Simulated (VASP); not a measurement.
# Ni (Fd-3m) in VASP: a series of runs, part 2 of 2

VASP 6.6.1.

## 5. Relaxation of cell and atoms, revPBE

This run uses another cell than the first one, of 14.77 Å³/atom, 0.803 times its volume.

Contents of INCAR:

```
PREC = Accurate
ENCUT = 600
EDIFF = 1E-7
ISMEAR = -1
SIGMA = 0.1
LREAL = False
LASPH = True
NELM = 80
ALGO = Normal
ISIF = 3
LWAVE = False
LCHARG = False
GGA = RE
IBRION = 2
NSW = 80
EDIFFG = -0.01
```

Contents of KPOINTS:

```
regular mesh
0
Gamma
  11 11 11
```

Contents of POSCAR:

```
Ni
1.0
    0.0000000000      2.4534603088      2.4534603088
    2.4534603088      0.0000000000      2.4534603088
    2.4534603088      2.4534603088      0.0000000000
Ni
2
Direct
    0.1250000000      0.1250000000      0.1250000000
    0.8750000000      0.8750000000      0.8750000000
```

Potentials or basis: VASP PAW PBE potentials, release 64 (Ni).

Started as:

```bash
$ cat potpaw_PBE.64/Ni/POTCAR > POTCAR
$ mpirun -np 1 vasp_std > vasp.out
```

OUTCAR:

```text
PREC = Accurate
   ENCUT = 600
   EDIFF = 1E-7
   ISMEAR = -1
   LREAL = False
   LASPH = True
   NELM = 80
   ISIF = 3
   GGA = RE
   IBRION = 2
   NSW = 80
   EDIFFG = -0.01

 ion  position               nearest neighbor table
   1  0.125  0.125  0.125-   2 2.12   2 2.12   2 2.12   2 2.12
   2  0.875  0.875  0.875-   1 2.12   1 2.12   1 2.12   1 2.12

  LATTYP: Found a face centered cubic cell.
 ALAT       =     4.9069206176

  Lattice vectors:

 A1 = (   0.0000000000,   2.4534603088,   2.4534603088)
 A2 = (   2.4534603088,   0.0000000000,   2.4534603088)
 A3 = (   2.4534603088,   2.4534603088,   0.0000000000)

Analysis of symmetry for initial positions (statically):
=====================================================================
 Subroutine PRICEL returns:
 Original cell was already a primitive cell.

 Routine SETGRP: Setting up the symmetry group for a
 face centered cubic supercell.

 Subroutine GETGRP returns: Found 48 space group operations
 (whereof 12 operations were pure point group operations)
 out of a pool of 48 trial point group operations.

The static configuration has the point symmetry D_3d.
 The point group associated with its full space group is O_h .

Analysis of symmetry for dynamics (positions and initial velocities):
=====================================================================
 Subroutine PRICEL returns:
 Original cell was already a primitive cell.

[... 190 lines left out ...]
--------------------------------------- Ionic step        2  -------------------------------------------

 number of electron      20.0000002 magnetization

 E-fermi :   3.7976     XC(G=0): -10.0920

 val. band max:        3.7974625133   @ k =  -0.3636   0.3636   0.1818
 cond. band min:       3.7996366125   @ k =   0.3636   0.1818   0.0909
 fundamental gap:      0.0021740992
 Fermi energy:         3.7976118187

 k-point     1 :       0.0000    0.0000    0.0000
  band No.  band energies     occupation
      1      -2.1024      2.00000
      2       1.5462      2.00000
      3       1.5462      2.00000
      4       1.5631      2.00000
      5       1.5631      2.00000
      6       1.5631      2.00000
      7       2.8650      1.99982
      8       2.8650      1.99982
      9       2.8650      1.99982
     10       3.7037      1.43774
     11       3.7037      1.43774
     12      14.8988      0.00000
     13      14.8988      0.00000
     14      14.8988      0.00000
[... 426 lines left out ...]
--------------------------------------- Ionic step        3  -------------------------------------------

 number of electron      20.0000014 magnetization

 Free energy of the ion-electron system (eV)
  ---------------------------------------------------
  ext. energy  EPLUGINS =         0.00000000
  ---------------------------------------------------
  free energy    TOTEN  =        -7.75029286 eV

  energy without entropy =       -7.53281725  energy(sigma->0) =       -7.64155506

 E-fermi :   4.3877     XC(G=0): -10.4204

 val. band max:        4.3876165478   @ k =   0.2727   0.1818   0.0909
 cond. band min:       4.3933702378   @ k =  -0.3636   0.3636   0.1818
 fundamental gap:      0.0057536900
 Fermi energy:         4.3877309858

 k-point     1 :       0.0000    0.0000    0.0000
  band No.  band energies     occupation
      1      -1.8377      2.00000
      2       1.9189      2.00000
      3       1.9189      2.00000
      4       1.9564      2.00000
      5       1.9564      2.00000
      6       1.9564      2.00000
      7       3.3667      1.99993
      8       3.3667      1.99993
      9       3.3667      1.99993
     10       4.2963      1.42787
     11       4.2963      1.42787
     12      16.0490      0.00000
     13      16.0490      0.00000
     14      16.0490      0.00000
[... 420 lines left out ...]
  FREE ENERGIE OF THE ION-ELECTRON SYSTEM (eV)
  ---------------------------------------------------
  free  energy   TOTEN  =        -7.7502928599 eV

  energy  without entropy=       -7.5328172519  energy(sigma->0) =       -7.64155506

 reached required accuracy - stopping structural energy minimisation
```

OSZICAR:

```text
N       E                     dE             d eps       ncg     rms          rms(c)
DAV:   1     0.101425859244E+03    0.10143E+03   -0.10498E+04  1576   0.212E+03
DAV:   2    -0.603166280727E+01   -0.10746E+03   -0.10212E+03  1574   0.298E+02
DAV:   3    -0.878939038173E+01   -0.27577E+01   -0.26952E+01  1736   0.695E+01
[... 31 lines left out ...]
DAV:   5    -0.775044813766E+01    0.10913E-01   -0.14981E-02  2174   0.113E+00    0.210E-01
DAV:   6    -0.775032144442E+01    0.12669E-03   -0.60002E-04  1628   0.317E-01    0.128E-01
DAV:   7    -0.775029109115E+01    0.30353E-04   -0.12077E-04  1904   0.157E-01    0.259E-02
DAV:   8    -0.775029285960E+01   -0.17684E-05   -0.62541E-06  1814   0.326E-02    0.501E-03
DAV:   9    -0.775029285990E+01   -0.29968E-09   -0.26153E-07  1568   0.458E-03
   3 F= -.77502929E+01 E0= -.76415551E+01  d E =-.196477E+00
```

CONTCAR:

```text
Ni
   1.00000000000000
     0.0000000000000000    2.5715610827172508    2.5715610827172508
     2.5715610827172508    0.0000000000000000    2.5715610827172508
     2.5715610827172508    2.5715610827172508    0.0000000000000000
  Ni
     2
Direct
     0.1250000000000000    0.1250000000000000    0.1250000000000000
     0.8750000000000000    0.8750000000000000    0.8750000000000000

  0.00000000E+00  0.00000000E+00  0.00000000E+00
  0.00000000E+00  0.00000000E+00  0.00000000E+00
```

Run time: 56 s. Hardware: 1 thread of Intel Xeon 6975P-C, shared host; peak memory 0.17 GiB.

What came out:

```
Free energy                            : -7.7503 eV
Relaxed volume                         : 17.01 Å³/atom
Relaxed cell                           : a = 3.637 Å, b = 3.637 Å, c = 3.637 Å, α = 60.00°, β = 60.00°, γ = 60.00°
Space group after relaxing (to 0.05 Å) : Fd-3m (No. 227)
Energy gained by relaxing              : 98.2 meV/atom
Ionic steps                            : 3
Pressure after relaxing                : 0.1 GPa
Band gap on the k mesh                 : zero (band 10 reaches 4.45 eV, above the bottom of band 11 at 4.18 eV)
```

Step by step:
| step | energy change (eV) | largest force (eV/Å) | pressure (GPa) | volume (Å³) |
| --- | --- | --- | --- | --- |
| 1 | 0.0000 | 0.0000 | 16.02 | 29.54 |
| 2 | -0.1629 | 0.0000 | -4.45 | 36.31 |
| 3 | -0.1965 | 0.0000 | 0.09 | 34.01 |

Final structure:
```
CELL_PARAMETERS angstrom
0.00000 2.57156 2.57156
2.57156 0.00000 2.57156
2.57156 2.57156 0.00000
ATOMIC_POSITIONS crystal
Ni 0.12500 0.12500 0.12500
Ni 0.87500 0.87500 0.87500
```

Levels at points of the mesh, in eV from the Fermi level:
```
           k point  band 8  band 9  band 10  band 11  band 12  band 13
(0.00, 0.00, 0.00)   -1.02   -1.02    -0.09    -0.09    11.66    11.66
```

Caveat: the volume moved by over 15 % at a fixed basis, so the end points are rough; the PAW data sets were made with another functional, which shifts forces and pressure a little; the run has no spin polarisation. Spin polarisation is off, so any magnetic state and its effect on volume and gap are missing.

## 6. Single point, revPBE (volume scaled by 0.96)

Contents of INCAR:

```
PREC = Accurate
ENCUT = 520
EDIFF = 1E-6
ISMEAR = -1
SIGMA = 0.1
LREAL = False
LASPH = True
NELM = 80
ALGO = Normal
ISIF = 2
LWAVE = False
LCHARG = False
GGA = RE
NBANDS = 17
```

Contents of KPOINTS:

```
Automatic mesh
0
Gamma
  17 17 17
```

Contents of POSCAR:

```
Ni
1.0
    0.0000000000      2.5365557823      2.5365557823
    2.5365557823      0.0000000000      2.5365557823
    2.5365557823      2.5365557823      0.0000000000
Ni
2
Direct
    0.1250000000      0.1250000000      0.1250000000
    0.8750000000      0.8750000000      0.8750000000
```

Potentials or basis: VASP PAW PBE potentials, release 64 (Ni).

Started as:

```bash
$ cat potpaw_PBE.64/Ni/POTCAR > POTCAR
$ mpirun -np 1 vasp_std > vasp.out
```

Wall time 59 s (1 thread of Intel Xeon 6975P-C, shared host); peak memory 0.21 GiB.

It converged, with:

```
Free energy            : -7.7369 eV
Pressure               : 3.7 GPa
Band gap on the k mesh : zero (band 10 reaches 4.85 eV, above the bottom of band 11 at 4.55 eV)
```

Levels at points of the mesh, in eV from the Fermi level:
```tsv
k point	band 7	band 8	band 9	band 10	band 11	band 12	band 13	band 14
(0.00, 0.00, 0.00)	-1.08	-1.08	-1.08	-0.09	-0.09	12.03	12.03	12.03
```

Caveat: the cell differs from its parent crystal (volume scaled by 0.96); the PAW data sets were made with another functional, which shifts forces and pressure a little; the run has no spin polarisation. Spin polarisation is off, so any magnetic state and its effect on volume and gap are missing.

## 7. The runs side by side

| task | spin | cell | k mesh | cutoff (eV) | smearing | gap on the mesh (eV) | pressure (GPa) | moment (μB) |
| --- | --- | --- | --- | --- | --- | --- | --- | --- |
| single point | collinear, ferromagnetic start | a = 3.733 Å, angles 60.0°, 2 atoms | 12 × 12 × 12 | 520 | fermi-dirac 0.05 eV | none | -5.1 | 1.59 |
| single point | collinear, ferromagnetic start | a = 3.779 Å, angles 60.0°, 2 atoms | 12 × 12 × 12 | 520 | fermi-dirac 0.05 eV | none | -6.9 | 1.60 |
| single point | off | a = 3.636 Å, angles 60.0°, 2 atoms | 11 × 11 × 11 | 520 | fermi-dirac 0.1 eV | none | 0.1 | - |
| relaxation of cell and atoms | off | relaxed from a = 3.470 Å, angles 60.0°, 2 atoms | 11 × 11 × 11 | 600 | fermi-dirac 0.1 eV | none | 0.1 | - |
| single point | off | a = 3.587 Å, angles 60.0°, 2 atoms | 17 × 17 × 17 | 520 | fermi-dirac 0.1 eV | none | 3.7 | - |

Alike in all rows: level revPBE; potentials or basis VASP PAW PBE potentials, release 64 (Ni).

Caveats: the PAW data sets were made with another functional, which shifts forces and pressure a little; the volume moved by over 15 % at a fixed basis, so the end points are rough (some runs).

Total energies depend on the potentials used, so only differences within one code and one set of settings carry meaning.
